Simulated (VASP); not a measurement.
# GaN (P6_3mc) in VASP: notebook, part 2 of 2

VASP 6.6.1. Earlier steps stand in the parts before.

**3. Single point, r2SCAN**

This run uses another cell than the first one, of 11.31 Å³/atom.

POSCAR reads:

```
GaN
1.0
    3.1800000000      0.0000000000      0.0000000000
   -1.5900000000      2.7539607840      0.0000000000
    0.0000000000      0.0000000000      5.1660000000
Ga N
2 2
Direct
    0.6666666667      0.3333333333      0.5000000000
    0.3333333333      0.6666666667      0.0000000000
    0.6666666667      0.3333333333      0.8750000000
    0.3333333333      0.6666666667      0.3750000000
```

INCAR.step1 reads:

```
PREC = Accurate
ENCUT = 1460
ISMEAR = -1
SIGMA = 0.05
LREAL = F
LASPH = T
NELM = 120
NBANDS = 26
GGA = PE
ALGO = Normal
EDIFF = 1E-5
LWAVE = T
LCHARG = F
GGA_COMPAT = F
```

INCAR.step2 reads:

```
PREC = Accurate
ENCUT = 1460
EDIFF = 1E-6
ISMEAR = -1
SIGMA = 0.05
LREAL = F
LASPH = T
NELM = 120
ALGO = Normal
ISIF = 2
LWAVE = F
LCHARG = F
METAGGA = R2SCAN
LMIXTAU = T
NBANDS = 26
ISTART = 1
GGA_COMPAT = F
```

KPOINTS reads:

```
Automatic mesh
0
Gamma
  6 6 3
```

Potentials or basis: VASP PAW PBE potentials, release 64 (Ga_d, N_h).

Command:

```
cat potpaw_PBE.64/Ga_d/POTCAR potpaw_PBE.64/N_h/POTCAR > POTCAR
cp INCAR.step1 INCAR
mpirun -np 1 vasp_std > vasp.out
cp INCAR.step2 INCAR
mpirun -np 1 vasp_std > vasp.out
```

OUTCAR:

```text
PREC = Accurate
   ENCUT = 1460
   EDIFF = 1E-6
   ISMEAR = -1
   LREAL = F
   LASPH = T
   NELM = 120
   ISIF = 2
   METAGGA = R2SCAN
   ISTART = 1

 ion  position               nearest neighbor table
   1  0.667  0.333  0.500-   3 1.94   4 1.95   4 1.95   4 1.95
   2  0.333  0.667  0.000-   4 1.94   3 1.95   3 1.95   3 1.95
   3  0.667  0.333  0.875-   1 1.94   2 1.95   2 1.95   2 1.95
   4  0.333  0.667  0.375-   2 1.94   1 1.95   1 1.95   1 1.95

  LATTYP: Found a hexagonal cell.
 ALAT       =     3.1800000000
 C/A-ratio  =     1.6245283019

  Lattice vectors:

 A1 = (   3.1800000000,   0.0000000000,   0.0000000000)
 A2 = (  -1.5900000000,   2.7539607840,   0.0000000000)
 A3 = (   0.0000000000,   0.0000000000,   5.1660000000)

Analysis of symmetry for initial positions (statically):
=====================================================================
 Subroutine PRICEL returns:
 Original cell was already a primitive cell.

 Routine SETGRP: Setting up the symmetry group for a
 hexagonal supercell.

 Subroutine GETGRP returns: Found 12 space group operations
 (whereof  6 operations were pure point group operations)
 out of a pool of 24 trial point group operations.

The static configuration has the point symmetry C_3v.
 The point group associated with its full space group is C_6v.

Analysis of symmetry for dynamics (positions and initial velocities):
=====================================================================
 Subroutine PRICEL returns:
 Original cell was already a primitive cell.

 Routine SETGRP: Setting up the symmetry group for a
 hexagonal supercell.

 Subroutine GETGRP returns: Found 12 space group operations
 (whereof  6 operations were pure point group operations)
 out of a pool of 24 trial point group operations.

The dynamic configuration has the point symmetry C_3v.
 The point group associated with its full space group is C_6v.

 Subroutine INISYM returns: Found 12 space group operations
 (whereof  6 operations are pure point group operations),
 and found     1 'primitive' translations

----------------------------------------------------------------------------------------

                                     Primitive cell

  volume of cell :      45.2417

  direct lattice vectors                    reciprocal lattice vectors
     3.180000000  0.000000000  0.000000000     0.314465409  0.181556688  0.000000000
    -1.590000000  2.753960784  0.000000000     0.000000000  0.363113377  0.000000000
     0.000000000  0.000000000  5.166000000     0.000000000  0.000000000  0.193573364

  length of vectors
     3.180000000  3.180000000  5.166000000     0.363113377  0.363113377  0.193573364

  position of ions in fractional coordinates (direct lattice)
     0.666666667  0.333333333  0.500000000
     0.333333333  0.666666667  0.000000000
     0.666666667  0.333333333  0.875000000
     0.333333333  0.666666667  0.375000000

  ion indices of the primitive-cell ions
   primitive index   ion index
                 1           1
                 2           2
                 3           3
                 4           4

[... 28 lines left out ...]
  0.000000  0.000000  0.000000      1.000000
  0.166667  0.000000  0.000000      6.000000
  0.333333  0.000000  0.000000      6.000000
  0.500000  0.000000  0.000000      3.000000
  0.166667  0.166667  0.000000      6.000000
  0.333333  0.166667  0.000000     12.000000
  0.333333  0.333333  0.000000      2.000000
  0.000000  0.000000  0.333333      2.000000
  0.166667  0.000000  0.333333     12.000000
  0.333333  0.000000  0.333333     12.000000
  0.500000  0.000000  0.333333      6.000000
  0.166667  0.166667  0.333333     12.000000
  0.333333  0.166667  0.333333     24.000000
  0.333333  0.333333  0.333333      4.000000
   k-points           NKPTS =     14   k-points in BZ     NKDIM =     14   number of bands    NBANDS=     26
   number of dos      NEDOS =    301   number of ions     NIONS =      4
   total plane-waves  NPLWV = 102400
   dimension x,y,z NGX =    40 NGY =   40 NGZ =   64
   dimension x,y,z NGXF=    80 NGYF=   80 NGZF=  128
   ions per type =               2   2
   NGX,Y,Z   is equivalent  to a cutoff of  20.91, 20.91, 20.60 a.u.
   NGXF,Y,Z  is equivalent  to a cutoff of  41.82, 41.82, 41.19 a.u.
 SYSTEM =  unknown system
   PREC   = accura    normal or accurate (medium, high low for compatibility)
   ISTART =      1    job   : 0-new  1-cont  2-samecut
   ICHARG =      0    charge: 1-file 2-atom 10-const
   ISPIN  =      1    spin polarized calculation?
   LNONCOLLINEAR =      F non collinear calculations
   LSORBIT =      F    spin-orbit coupling
   LASPH  =      T    aspherical Exc in radial PAW
   ENCUT  = 1460.0 eV 107.31 Ry   10.36 a.u.   9.91  9.91 16.09*2*pi/ulx,y,z
   NELM   =    120;   NELMIN=  2; NELMDL=  0     # of ELM steps
   EDIFF  = 0.1E-05   stopping-criterion for ELM
   LREAL  =      F    real-space projection
   EDIFFG = 0.1E-04   stopping-criterion for IOM
   NSW    =      0    number of steps for IOM
   IBRION =     -1    ionic relax: 0-MD 1-quasi-New 2-CG
   NFREE  =      0    steps in history (QN), initial steepest desc. (CG)
   ISIF   =      2    stress and relaxation
   ISYM   =      2    0-nonsym 1-usesym 2-fastsym
   POTIM  = 0.5000    time-step for ionic-motion
   TEBEG  =    0.0;   TEEND  =   0.0 temperature during run
   PSTRESS=    0.0 pullay stress
   NELECT =      36.0000    total number of electrons
   NUPDOWN=      -1.0000    fix difference up-down
   EMIN   =  10.00;   EMAX   =-10.00  energy-range for DOS
   EFERMI =   0.00;   METHOD = LEGACY
   ISMEAR =    -1;   SIGMA  =   0.05  broadening in eV -4-tet -1-fermi 0-gaus
   EFERMI_NEDOS =   21; number of points for ismear=-14 and -15
   IALGO  =     38    algorithm
   IMIX   =      4    mixing-type and parameters
     AMIX     =   0.40;   BMIX     =  1.00
     AMIX_MAG =   1.60;   BMIX_MAG =  1.00
  volume/ion in A,a.u.               =      11.31        76.33
  Fermi-wavevector in a.u.,A,eV,Ry     =   1.517036  2.866782 31.312427  2.301398
  Thomas-Fermi vector in A             =   2.626345
   LORBIT       =      0    0 simple, 1 ext, 2 COOP (PROOUT), +10 PAW based schemes
   METAGGA = R2SCAN    functional components
   LHFCALC =     F    Hartree Fock is set to
   AEXX    =    0.0000 exact exchange contribution
   IVDW    =     0    specifies the selected vdW correction
   LEPSILON=     F    determine dielectric tensor
   LRPA    =     F    only Hartree local field effects (RPA)
 non-spin polarized calculation
  energy-cutoff  :     1460.00
  volume of cell :       45.24
 maximum number of plane-waves:      5772
 NGX is ok and might be reduce to    40

 number of electron      36.0000000 magnetization

 Free energy of the ion-electron system (eV)
  ---------------------------------------------------
  ext. energy  EPLUGINS =         0.00000000
  ---------------------------------------------------
  free energy    TOTEN  =       -43.81735489 eV

  energy without entropy =      -43.81735489  energy(sigma->0) =      -43.81735489

 E-fermi :   6.5643     XC(G=0): -12.6867

 val. band max:        5.4683376712   @ k =   0.0000   0.0000   0.0000
 cond. band min:       7.8417379247   @ k =   0.0000   0.0000   0.0000
 fundamental gap:      2.3734002535
 Fermi energy:         6.5642692869

 k-point     1 :       0.0000    0.0000    0.0000
  band No.  band energies     occupation
      1     -11.3991      2.00000
      2     -10.3694      2.00000
      3      -8.3780      2.00000
      4      -8.3556      2.00000
      5      -8.3556      2.00000
      6      -8.2844      2.00000
[... 395 lines left out ...]
     25      19.5955      0.00000
     26      20.3381      0.00000

------------------------ aborting loop because EDIFF is reached ----------------------------------------

  FORCE on cell =-STRESS in cart. coord.  units (eV):
  Direction    XX          YY          ZZ          XY          YZ          ZX
  --------------------------------------------------------------------------------------
  -------------------------------------------------------------------------------------
  Total        0.3936634      0.3936634      0.9773024      0.0000000      0.0000000      0.0000000
  in kB       13.9410774     13.9410774     34.6098936      0.0000000      0.0000000      0.0000000
  external PRESSURE =      20.8306828 kB  Pullay stress =       0.0000000 kB

 VOLUME and BASIS-vectors are now :
 -----------------------------------------------------------------------------
  energy-cutoff  :     1460.00
  volume of cell :       45.24
      direct lattice vectors                 reciprocal lattice vectors
     3.180000000  0.000000000  0.000000000     0.314465409  0.181556688  0.000000000
    -1.590000000  2.753960784  0.000000000     0.000000000  0.363113377  0.000000000
     0.000000000  0.000000000  5.166000000     0.000000000  0.000000000  0.193573364

 POSITION                                       TOTAL-FORCE (eV/Angst)
 -----------------------------------------------------------------------------------
      1.59000      0.91799      2.58300         0.000000     -0.000000     -0.141779
     -0.00000      1.83597      0.00000        -0.000000      0.000000     -0.141779
      1.59000      0.91799      4.52025         0.000000     -0.000000      0.141779
     -0.00000      1.83597      1.93725        -0.000000      0.000000      0.141779
 -----------------------------------------------------------------------------------
    total drift:                               -0.000000      0.000000     -0.001683

  FREE ENERGIE OF THE ION-ELECTRON SYSTEM (eV)
  ---------------------------------------------------
  free  energy   TOTEN  =       -43.8173548890 eV

  energy  without entropy=      -43.8173548890  energy(sigma->0) =      -43.81735489
```

Wall time 11 min (1 thread of Intel Xeon Platinum 8259CL at 2.50GHz (Skylake/Cascade Lake), shared host); peak memory 0.37 GiB.

What came out:

| Property | Result |
| --- | --- |
| Free energy | -43.8174 eV |
| Pressure | 2.1 GPa |
| Largest force | 0.142 eV/Å |
| Band gap on the k mesh | 2.37 eV |

Forces on the atoms (eV/Å):
```
Ga   0.000  0.000 -0.142
Ga   0.000  0.000 -0.142
N    0.000  0.000  0.142
N    0.000  0.000  0.142
```

Caveat: the PAW data sets were made with another functional, which shifts forces and pressure a little. r2SCAN opens gaps a little over a GGA but as a rule still falls short of measured ones.

**4. Single point, r2SCAN+D3(BJ)**

This run uses another cell than the first one, of 11.08 Å³/atom.

POSCAR reads:

```
GaN
1.0
    3.1586570750      0.0000000000      0.0000000000
   -1.5793285375      2.7354772688      0.0000000000
    0.0000000000      0.0000000000      5.1313278144
Ga N
2 2
Direct
    0.6666666667      0.3333333333      0.5000000000
    0.3333333333      0.6666666667      0.0000000000
    0.6666666667      0.3333333333      0.8750000000
    0.3333333333      0.6666666667      0.3750000000
```

INCAR.step1 is that of step 3.

INCAR.step2, as its differences from that of step 3:

```diff
@@ -11,5 +11,12 @@
 LWAVE = F
-LCHARG = F
+LCHARG = T
 METAGGA = R2SCAN
 LMIXTAU = T
+IVDW = 12
+VDW_S6 = 1.0
+VDW_S8 = 0.78981345
+VDW_A1 = 0.49484001
+VDW_A2 = 5.73083694
+LELF = T
+LVHAR = T
 NBANDS = 26
```

KPOINTS reads:

```
Automatic mesh
0
Gamma
  10 10 5
```

Potentials or basis: VASP PAW PBE potentials, release 64 (Ga_d, N_h).

Command:

```
cat potpaw_PBE.64/Ga_d/POTCAR potpaw_PBE.64/N_h/POTCAR > POTCAR
cp INCAR.step1 INCAR
mpirun -np 1 vasp_std > vasp.out
cp INCAR.step2 INCAR
mpirun -np 1 vasp_std > vasp.out
```

OUTCAR:

```text
PREC = Accurate
   ENCUT = 1460
   EDIFF = 1E-6
   ISMEAR = -1
   LREAL = F
   LASPH = T
   NELM = 120
   ISIF = 2
   METAGGA = R2SCAN
   IVDW = 12
   ISTART = 1
 IVDW          = 12

 ion  position               nearest neighbor table
   1  0.667  0.333  0.500-   3 1.92   4 1.93   4 1.93   4 1.93
   2  0.333  0.667  0.000-   4 1.92   3 1.93   3 1.93   3 1.93
   3  0.667  0.333  0.875-   1 1.92   2 1.93   2 1.93   2 1.93
   4  0.333  0.667  0.375-   2 1.92   1 1.93   1 1.93   1 1.93

  LATTYP: Found a hexagonal cell.
 ALAT       =     3.1586570750
 C/A-ratio  =     1.6245283019

  Lattice vectors:

 A1 = (   3.1586570750,   0.0000000000,   0.0000000000)
 A2 = (  -1.5793285375,   2.7354772688,   0.0000000000)
 A3 = (   0.0000000000,   0.0000000000,   5.1313278144)

Analysis of symmetry for initial positions (statically):
=====================================================================
 Subroutine PRICEL returns:
 Original cell was already a primitive cell.

 Routine SETGRP: Setting up the symmetry group for a
 hexagonal supercell.

[... 171 lines left out ...]

 E-fermi :   6.6785     XC(G=0): -12.8075

 val. band max:        5.6946555883   @ k =   0.0000   0.0000   0.0000
 cond. band min:       8.2100860682   @ k =   0.0000   0.0000   0.0000
 fundamental gap:      2.5154304799
 Fermi energy:         6.6785213106

 k-point     1 :       0.0000    0.0000    0.0000
  band No.  band energies     occupation
      1     -11.3507      2.00000
      2     -10.2583      2.00000
      3      -8.1652      2.00000
      4      -8.1417      2.00000
      5      -8.1417      2.00000
      6      -8.0658      2.00000
[... 685 lines left out ...]
     25      18.5593      0.00000
     26      20.1907      0.00000

 [... further k-points ...]

------------------------ aborting loop because EDIFF is reached ----------------------------------------

 Edisp (eV)   -0.49480

 E8    (eV) :    -0.1559

  FORCE on cell =-STRESS in cart. coord.  units (eV):
  Direction    XX          YY          ZZ          XY          YZ          ZX
  --------------------------------------------------------------------------------------
  -------------------------------------------------------------------------------------
  Total       1.07488     1.07488     1.69390     0.00000     0.00000     0.00000
  in kB      38.84242    38.84242    61.21152     0.00000     0.00000     0.00000
  external pressure =       46.30 kB  Pullay stress =        0.00 kB

 VOLUME and BASIS-vectors are now :
 -----------------------------------------------------------------------------
  energy-cutoff  :     1460.00
  volume of cell :       44.34
      direct lattice vectors                 reciprocal lattice vectors
     3.158657075  0.000000000  0.000000000     0.316590240  0.182783460  0.000000000
    -1.579328537  2.735477269  0.000000000     0.000000000  0.365566920  0.000000000
     0.000000000  0.000000000  5.131327814     0.000000000  0.000000000  0.194881332

 POSITION                                       TOTAL-FORCE (eV/Angst)
 -----------------------------------------------------------------------------------
      1.57933      0.91183      2.56566        -0.000000     -0.000000     -0.150451
     -0.00000      1.82365      0.00000         0.000000      0.000000     -0.150451
      1.57933      0.91183      4.48991        -0.000000     -0.000000      0.150451
     -0.00000      1.82365      1.92425         0.000000     -0.000000      0.150451
 -----------------------------------------------------------------------------------
    total drift:                               -0.000000      0.000000     -0.009114

  FREE ENERGIE OF THE ION-ELECTRON SYSTEM (eV)
  ---------------------------------------------------
  free  energy   TOTEN  =       -44.2938837828 eV

  energy  without entropy=      -44.2938837827  energy(sigma->0) =      -44.29388378
```

OSZICAR.step1:

```text
N       E                     dE             d eps       ncg     rms          rms(c)
DAV:   1     0.426891237077E+03    0.42689E+03   -0.31916E+04  2420   0.486E+03
DAV:   2     0.465306351808E+02   -0.38036E+03   -0.35919E+03  2232   0.815E+02
DAV:   3    -0.231003656238E+02   -0.69631E+02   -0.67190E+02  2652   0.217E+02
DAV:   4    -0.281942513625E+02   -0.50939E+01   -0.50279E+01  2642   0.542E+01
DAV:   5    -0.283498556405E+02   -0.15560E+00   -0.15519E+00  2754   0.867E+00    0.110E+01
DAV:   6    -0.241697494214E+02    0.41801E+01   -0.10012E+01  3716   0.499E+01    0.267E+00
DAV:   7    -0.242639680612E+02   -0.94219E-01   -0.14439E+00  2296   0.846E+00    0.199E+00
DAV:   8    -0.242650155067E+02   -0.10474E-02   -0.15334E-01  3706   0.562E+00    0.819E-01
DAV:   9    -0.242495950052E+02    0.15421E-01   -0.65826E-02  3570   0.451E+00    0.118E-01
DAV:  10    -0.242500651350E+02   -0.47013E-03   -0.42170E-03  2738   0.685E-01    0.502E-02
DAV:  11    -0.242501339834E+02   -0.68848E-04   -0.40427E-04  2640   0.191E-01    0.119E-02
DAV:  12    -0.242501418770E+02   -0.78936E-05   -0.44688E-05  2566   0.144E-01
   1 F= -.24250142E+02 E0= -.24250142E+02  d E =-.409121E-10
```

It took 6.7 min on 1 thread of AMD EPYC 9R45 (Zen 5), shared host; peak memory 0.44 GiB.

Results:

```yaml
Free_energy: -44.2939 eV
Pressure: 4.6 GPa
Largest_force: 0.150 eV/Å
Band_gap_on_the_k_mesh: 2.52 eV
Dispersion_energy_per_atom: -0.124 eV
```

Forces on the atoms (eV/Å):
```
Ga   0.000  0.000 -0.150
Ga   0.000  0.000 -0.150
N    0.000  0.000  0.150
N    0.000  0.000  0.150
```

Stress tensor (GPa, compression positive):
```
3.88 0.00 0.00
0.00 3.88 0.00
0.00 0.00 6.12
```

Caveat: the cell stands under pressure; the PAW data sets were made with another functional, which shifts forces and pressure a little. r2SCAN opens gaps a little over a GGA but as a rule still falls short of measured ones.

**5. Single point, PBE exchange alone**

This run uses another cell than the first one, of 11.76 Å³/atom.

INCAR reads:

```
  AGGAC = 0.0
  ALDAC = 0.0
  ALGO = Normal
  EDIFF = 1E-6
  ENCUT = 1330
  GGA = PE
  GGA_COMPAT = F
  ISIF = 2
  ISMEAR = -1
  LASPH = T
  LCHARG = F
  LREAL = F
  LWAVE = F
  NBANDS = 26
  NELM = 120
  PREC = Accurate
  SIGMA = 0.05
```

KPOINTS reads:

```
k-points
0
Gamma
  10 10 5
```

POSCAR reads:

```
GaN
1.0
    3.2218469041      0.0000000000      0.0000000000
   -1.6109234521      2.7902012661      0.0000000000
    0.0000000000      0.0000000000      5.2339814801
Ga N
2 2
Direct
    0.6666666667      0.3333333333      0.5000000000
    0.3333333333      0.6666666667      0.0000000000
    0.6666666667      0.3333333333      0.8750000000
    0.3333333333      0.6666666667      0.3750000000
```

Command:

```
cat potpaw_PBE.64/Ga_d/POTCAR potpaw_PBE.64/N_h/POTCAR > POTCAR
mpirun -np 1 vasp_std > vasp.out
```

Run time: 3 min. Hardware: 1 thread of Intel Xeon Platinum 8259CL at 2.50GHz (Skylake/Cascade Lake), shared host; peak memory 0.4 GiB.

Results (log left out):

```yaml
Free_energy: -18.3692 eV
Pressure: 18.6 GPa
Largest_force: 0.121 eV/Å
Band_gap_on_the_k_mesh: 1.79 eV
```

Forces in eV/Å, atoms in the order of the input:
```
Ga   0.000  0.000 -0.121
Ga   0.000  0.000 -0.121
N    0.000  0.000  0.121
N    0.000  0.000  0.121
```

Stress tensor (GPa, compression positive):
```
17.76  0.00  0.00
 0.00 17.76  0.00
 0.00  0.00 20.23
```

Levels at points of the mesh, in eV from the valence-band top:
| k point | band 15 | band 16 | band 17 | band 18 | band 19 | band 20 | band 21 | band 22 |
| --- | --- | --- | --- | --- | --- | --- | --- | --- |
| (0.00, 0.00, 0.00) | -1.01 | -0.06 | 0.00 | 0.00 | 1.79 | 4.09 | 9.17 | 9.71 |
| (0.50, 0.00, 0.00) | -4.05 | -2.63 | -2.10 | -0.94 | 5.12 | 5.41 | 6.13 | 8.33 |

Caveat: the cell stands under pressure.

**6. Summary**

```tsv
level	cell	k mesh	cutoff (eV)	gap on the mesh (eV)	pressure (GPa)	largest force (eV/Å)
BLYP+D4	a = 3.182, b = 3.182, c = 5.194 Å, angles 90.0, 90.0, 120.0°, 4 atoms, atomic positions A	10 × 10 × 5	1330	2.01	1.6	-
r2SCAN	a = 3.180, b = 3.180, c = 5.166 Å, angles 90.0, 90.0, 120.0°, 4 atoms, atomic positions B	6 × 6 × 3	1460	2.37	2.1	0.14
r2SCAN+D3(BJ)	a = 3.159, b = 3.159, c = 5.131 Å, angles 90.0, 90.0, 120.0°, 4 atoms, atomic positions B	10 × 10 × 5	1460	2.52	4.6	0.15
PBE exchange alone	a = 3.222, b = 3.222, c = 5.234 Å, angles 90.0, 90.0, 120.0°, 4 atoms, atomic positions B	10 × 10 × 5	1330	1.79	18.6	0.12
```

Alike in all rows: task single point; potentials or basis VASP PAW PBE potentials, release 64 (Ga_d, N_h); no spin polarisation; smearing fermi-dirac 0.05 eV.

Caveats: the PAW data sets were made with another functional, which shifts forces and pressure a little (at least some runs); the cell stands under pressure (at least some runs).

Absolute energies hang on the potentials; compare differences alone.
